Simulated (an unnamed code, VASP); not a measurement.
# B23N24: VASP beside the unnamed code

```xyz
47
Lattice="3.7474 -2.1635 -6.6357 3.7474 -2.1635 6.6357 -7.4947 -4.3271 0.0000" Properties=species:S:1:pos:R:3 pbc="T T T"
B    -3.7371   -5.0551    1.6605
B    -1.2342   -5.0741    1.6606
B    -1.2450   -5.0495   -4.9756
B    -2.4819   -2.8951    1.6604
B     1.2666   -5.0740    1.6599
B     3.7697   -5.0550    1.6601
B     0.0163   -2.9024    1.6601
B     2.5144   -2.8952    1.6605
B     2.5285   -2.8888   -4.9760
B     1.2515   -0.7256    1.6599
B     5.0251   -2.8862    1.6605
B    -2.5124   -5.7633   -1.6662
B    -2.5124   -5.7633    4.9869
B    -3.7610   -3.6016   -1.6668
B    -0.0137   -5.7652   -1.6481
B     2.4850   -5.7648   -1.6557
B    -1.2623   -3.6013   -1.6590
B     1.2367   -3.6008   -1.6573
B     1.2368   -3.6007    4.9781
B    -0.0123   -1.4362   -1.6559
B     3.7350   -3.5998   -1.6591
B     6.2334   -3.5992   -1.6481
B     2.4860   -1.4357   -1.6668
N    -3.7608   -5.0425   -1.6586
N    -0.0135   -7.2060   -1.6561
N    -1.2624   -5.0426    4.9788
N    -1.2625   -5.0426   -1.6582
N     1.2364   -5.0430   -1.6541
N    -2.5110   -2.8794   -1.6607
N    -0.0126   -2.8795   -1.6574
N     3.7348   -5.0430   -1.6576
N     2.4856   -2.8793    4.9814
N     2.4856   -2.8793   -1.6606
N     4.9832   -2.8790   -1.6581
N     1.2359   -0.7154   -1.6570
N    -2.4331   -5.8080   -4.9755
N    -2.4934   -5.7732    1.6608
N     0.0162   -5.7244    1.6599
N    -3.7313   -3.6134    1.6604
N    -1.2351   -3.6181    1.6605
N     2.5260   -5.7731    1.6597
N     1.2680   -3.6173   -4.9755
N     1.2676   -3.6180    1.6603
N     3.7638   -3.6136    1.6606
N     0.0162   -1.4662    1.6596
N     2.5120   -1.4539    1.6603
N     6.2131   -3.6442    1.6596
```

Alike in both runs: functional PBE; k mesh 2 × 2 × 2; occupations gaussian, width 0.05 eV; collinear spin.

The unnamed code relaxed the structure, and its values are those at the end. VASP's run is a single point on that final structure, the one shown.

|  | VASP | unnamed code |
| --- | --- | --- |
| version | VASP 6.6.1 | unnamed code |
| potentials or method | VASP PAW PBE potentials, release 64 (B, N) | scalar-relativistic, plane waves, PAW |
| plane-wave cutoff (eV) | 520 | 420 |
| valence electrons in the cell | 189 | 189 |

The unnamed code gave:

- net moment per atom (μB): 0.06
- size of the moment on the site where the two differ most (μB): 0.41

Which values does VASP return?

net moment per atom (μB): 0.06; size of the moment on the site where the two differ most (μB): 0.56.

Site moments also hang on the region over which each program counts them.

The k mesh is coarse, so the values compare programs but aren't converged.

How long it took:

|  | VASP | unnamed code |
| --- | --- | --- |
| wall time | not given | 78 s |
| run on | 1 MPI rank | 4 threads |
| processor | AMD EPYC 7R13 (Zen 3) | Arm Neoverse V1 |
| GPUs | 1 NVIDIA H100 GPU | none |
| launch command | `mpirun -np 1 vasp_std > vasp.out` | `dft run input.yaml --threads 4 --pin off --max-ram 10240MiB --backend cpu --events-out ev --progress --plain --runs-dir out` |

Each time is that of a single run on a host shared with other jobs, which can slow it. The unnamed code's time covers its whole relaxation, of 4 steps. The unnamed code was a development build. These times show the scale of the cost.
